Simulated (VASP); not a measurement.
# Hf2Ge3Ru (P-4m2) in VASP: notebook, part 2 of 2

VASP 6.6.1. The steps go on from the part before.

## (4) Relaxation of cell and atoms, PBE

This run uses another cell than the first one, of 17.10 Å³/atom.

File INCAR:

```
SYSTEM = Hf2Ge3Ru
  PREC = Accurate
  ENCUT = 600
  EDIFF = 1E-7
  ISMEAR = 0
  SIGMA = 0.1
  LREAL = .FALSE.
  LASPH = .TRUE.
  NELM = 60
  ALGO = Normal
  ISIF = 3
  LWAVE = .FALSE.
  LCHARG = .FALSE.
  GGA = PE
  IBRION = 2
  NSW = 90
  EDIFFG = -0.04
```

File KPOINTS:

```
regular mesh
0
G
  6 6 2
  0 0 0
```

File POSCAR:

```
Hf2Ge3Ru
1.0
    3.6042318000      0.0000000000      0.0000000000
    0.0000000000      3.6042318000      0.0000000000
    0.0000000000      0.0000000000      7.8991456900
Hf Ge Ru
2 3 1
Direct
    0.0000000000      0.5000000000      0.7340000300
    0.5000000000      0.0000000000      0.2659999700
    0.5000000000      0.5000000000      0.0000000000
    0.0000000000      0.5000000000      0.3820000000
    0.5000000000      0.0000000000      0.6180000000
    0.0000000000      0.0000000000      0.0000000000
```

Started as:

```
$ cat potpaw_PBE.64/Hf_pv/POTCAR potpaw_PBE.64/Ge_d/POTCAR potpaw_PBE.64/Ru_pv/POTCAR > POTCAR
$ mpirun -np 1 vasp_std > vasp.out
```

Wall time 45 min (1 thread of Intel Xeon Platinum 8488C (Sapphire Rapids), shared host); peak memory 0.31 GiB.

Results (log left out):

* Free energy: -43.8880 eV
* Relaxed volume: 18.49 Å³/atom
* Relaxed cell: a = 3.529 Å, b = 3.529 Å, c = 8.912 Å, α = 90.00°, β = 90.00°, γ = 90.00°
* Space group after relaxing (to 0.1 Å): P-4m2 (No. 115)
* Energy gained by relaxing: 132.6 meV/atom
* Ionic steps: 27
* Pressure after relaxing: 0.0 GPa
* Largest force after relaxing: 0.030 eV/Å
* Band gap on the k mesh: zero (bands 38 and 39 overlap by 1.16 eV)

Forces in eV/Å, atoms in the order of the input:
```
Hf   0.000  0.000 -0.018
Hf   0.000  0.000  0.018
Ge   0.000  0.000  0.000
Ge   0.000  0.000  0.030
Ge   0.000  0.000 -0.030
Ru   0.000  0.000  0.000
```

Stress tensor (GPa, compression positive):
```
 0.05  0.00  0.00
 0.00  0.05  0.00
 0.00  0.00 -0.22
```

Step by step:
```tsv
step	energy change (eV)	largest force (eV/Å)	pressure (GPa)	volume (Å³)
1	0.0000	0.6350	12.60	102.61
2	0.0570	0.7643	-10.35	123.92
3	-0.3520	0.6923	-0.57	112.18
4	-0.3521	0.6912	-0.36	111.98
5	-0.3949	0.4592	-0.23	112.07
6	-0.4347	0.4739	0.16	112.24
7	-0.4360	0.5121	0.28	112.27
8	-0.4732	0.5760	-0.60	113.03
9	-0.5757	0.5941	-2.96	115.25
10	-0.5328	0.5896	-5.99	119.56
11	-0.6164	0.4768	-4.12	116.52
12	-0.6231	0.3423	-4.82	117.39
13	-0.6290	0.3588	-4.78	117.32
14	-0.6428	0.4378	-4.50	117.11
15	-0.6512	0.6100	-3.90	116.67
16	-0.6651	0.6187	-3.52	116.20
17	-0.6995	0.6436	-2.28	114.79
18	-0.7328	0.6887	0.44	112.01
19	-0.7335	0.6958	0.94	111.54
20	-0.7446	0.6118	0.83	111.46
21	-0.7698	0.3758	0.56	111.23
22	-0.7873	0.1383	0.25	110.78
23	-0.7876	0.1377	0.27	110.83
24	-0.7907	0.1189	-0.06	111.08
25	-0.7933	0.0756	-0.73	111.61
26	-0.7952	0.0529	-0.39	111.29
27	-0.7958	0.0301	-0.04	110.97
```

Final structure:
```cif
data_structure
_symmetry_space_group_name_H-M 'P 1'
_symmetry_Int_Tables_number 1
_cell_length_a 3.5287
_cell_length_b 3.5287
_cell_length_c 8.9119
_cell_angle_alpha 90.000
_cell_angle_beta 90.000
_cell_angle_gamma 90.000
_cell_volume 110.97
loop_
_atom_site_label
_atom_site_type_symbol
_atom_site_fract_x
_atom_site_fract_y
_atom_site_fract_z
_atom_site_occupancy
Hf1 Hf 0.00000 0.50000 0.75371 1
Hf2 Hf 0.50000 0.00000 0.24629 1
Ge1 Ge 0.50000 0.50000 0.00000 1
Ge2 Ge 0.00000 0.50000 0.42222 1
Ge3 Ge 0.50000 0.00000 0.57778 1
Ru1 Ru 0.00000 0.00000 0.00000 1
```

Levels at points of the mesh, in eV from the Fermi level:
| k point | band 35 | band 36 | band 37 | band 38 | band 39 | band 40 | band 41 | band 42 |
| --- | --- | --- | --- | --- | --- | --- | --- | --- |
| (0.00, 0.00, 0.00) | -0.94 | -0.94 | -0.67 | 0.25 | 0.51 | 0.54 | 0.54 | 2.16 |
| (0.50, 0.00, 0.00) | -1.12 | -0.77 | -0.28 | 0.49 | 0.73 | 1.36 | 1.63 | 2.38 |
| (0.50, 0.50, 0.00) | -2.05 | -1.10 | -0.88 | -0.88 | -0.36 | -0.27 | 0.67 | 1.07 |
| (0.00, 0.00, 0.50) | -0.58 | -0.58 | -0.41 | -0.20 | 0.00 | 0.00 | 0.18 | 1.88 |
| (0.50, 0.00, 0.50) | -1.12 | -1.00 | -0.62 | 0.49 | 0.60 | 1.38 | 1.49 | 2.16 |
| (0.50, 0.50, 0.50) | -1.78 | -0.88 | -0.88 | -0.73 | -0.67 | -0.60 | 0.94 | 1.11 |

Caveat: the k points lie up to 0.35 Å⁻¹ apart in the final cell, too coarse for converged energies and pressures of a metal; spin-orbit coupling is left out, which moves the levels of the heavy elements.

## (5) Single point, PBE

This run uses another cell than the first one, of 18.56 Å³/atom.

File INCAR:

```
SYSTEM = Hf2Ge3Ru
PREC = Accurate
ENCUT = 520
EDIFF = 1E-6
ISMEAR = 0
SIGMA = 0.1
LREAL = .False.
LASPH = .True.
NELM = 100
ALGO = Normal
ISIF = 2
LWAVE = .False.
LCHARG = .False.
GGA = PE
NBANDS = 47
```

File KPOINTS:

```
Automatic mesh
0
Gamma
  10 10 4
  0 0 0
```

File POSCAR:

```
Hf2Ge3Ru
1.0
    3.5422595231      0.0000000000      0.0000000000
    0.0000000000      3.5422595231      0.0000000000
    0.0000000000      0.0000000000      8.8760375388
Hf Ge Ru
2 3 1
Direct
    0.0000000000      0.5000000000      0.7545444576
    0.5000000000      0.0000000000      0.2454555424
    0.5000000000      0.5000000000      0.0000000000
    0.0000000000      0.5000000000      0.4236541129
    0.5000000000      0.0000000000      0.5763458871
    0.0000000000      0.0000000000      0.0000000000
```

Started as:

```
$ cat potpaw_PBE.64/Hf_pv/POTCAR potpaw_PBE.64/Ge_d/POTCAR potpaw_PBE.64/Ru_pv/POTCAR > POTCAR
$ mpirun -np 1 vasp_std > vasp.out
```

Wall time 7 min (1 thread of Intel Xeon Platinum 8488C (Sapphire Rapids), shared host); peak memory 0.42 GiB.

Results (log left out):

| Item | Value |
| --- | --- |
| Free energy | -43.8961 eV |
| Pressure | -0.3 GPa |
| Largest force | 0.038 eV/Å |
| Band gap on the k mesh | zero (bands 38 and 39 overlap by 1.17 eV) |

Forces in eV/Å, atoms in the order of the input:
```
Hf   0.000  0.000  0.038
Hf   0.000  0.000 -0.038
Ge   0.000  0.000  0.000
Ge   0.000  0.000 -0.010
Ge   0.000  0.000  0.010
Ru   0.000  0.000  0.000
```

Stress tensor (GPa, compression positive):
```
-0.22  0.00  0.00
 0.00 -0.22  0.00
 0.00  0.00 -0.55
```

Levels at points of the mesh, in eV from the Fermi level:
```tsv
k point	band 34	band 35	band 36	band 37	band 38	band 39	band 40	band 41	band 42	band 43
(0.00, 0.00, 0.00)	-1.57	-0.93	-0.93	-0.58	0.36	0.49	0.54	0.54	2.29	2.56
(0.50, 0.00, 0.00)	-1.80	-1.06	-0.73	-0.19	0.55	0.81	1.43	1.77	2.43	2.54
(0.50, 0.50, 0.00)	-1.98	-1.98	-1.02	-0.80	-0.80	-0.26	-0.18	0.67	1.10	1.91
(0.00, 0.00, 0.50)	-1.32	-0.57	-0.57	-0.33	-0.06	0.02	0.02	0.13	1.99	3.16
(0.50, 0.00, 0.50)	-1.77	-1.06	-0.91	-0.58	0.54	0.66	1.44	1.60	2.19	3.29
(0.50, 0.50, 0.50)	-2.10	-1.71	-0.80	-0.80	-0.63	-0.57	-0.55	0.96	1.13	1.70
```

Caveat: spin-orbit coupling is left out, which moves the levels of the heavy elements.

## (6) Summary

| task | cell | k mesh | cutoff (eV) | gap on the mesh (eV) | pressure (GPa) | largest force (eV/Å) |
| --- | --- | --- | --- | --- | --- | --- |
| single point | a = 3.522, b = 3.522, c = 8.944 Å, 6 atoms, atomic positions A | 6 × 6 × 2 | 520 | none | -0.1 | 0.05 |
| single point | a = 3.604, b = 3.604, c = 7.899 Å, 6 atoms, atomic positions B | 6 × 6 × 2 | 520 | none | 12.6 | 0.64 |
| relaxation of cell and atoms | relaxed from a = 3.604, b = 3.604, c = 7.899 Å, 6 atoms, atomic positions B | 6 × 6 × 2 | 600 | none | 0.0 | 0.03 |
| single point | a = 3.542, b = 3.542, c = 8.876 Å, 6 atoms, atomic positions C | 10 × 10 × 4 | 520 | none | -0.3 | 0.04 |

Alike in all rows: level PBE; potentials or basis VASP PAW PBE potentials, release 64 (Hf_pv, Ge_d, Ru_pv); no spin polarisation; smearing gaussian 0.1 eV.

Caveats: some runs use coarse meshes; spin-orbit coupling is left out, which moves the levels of the heavy elements.

Total energies depend on the potentials used, so only differences within one code and one set of settings carry meaning.
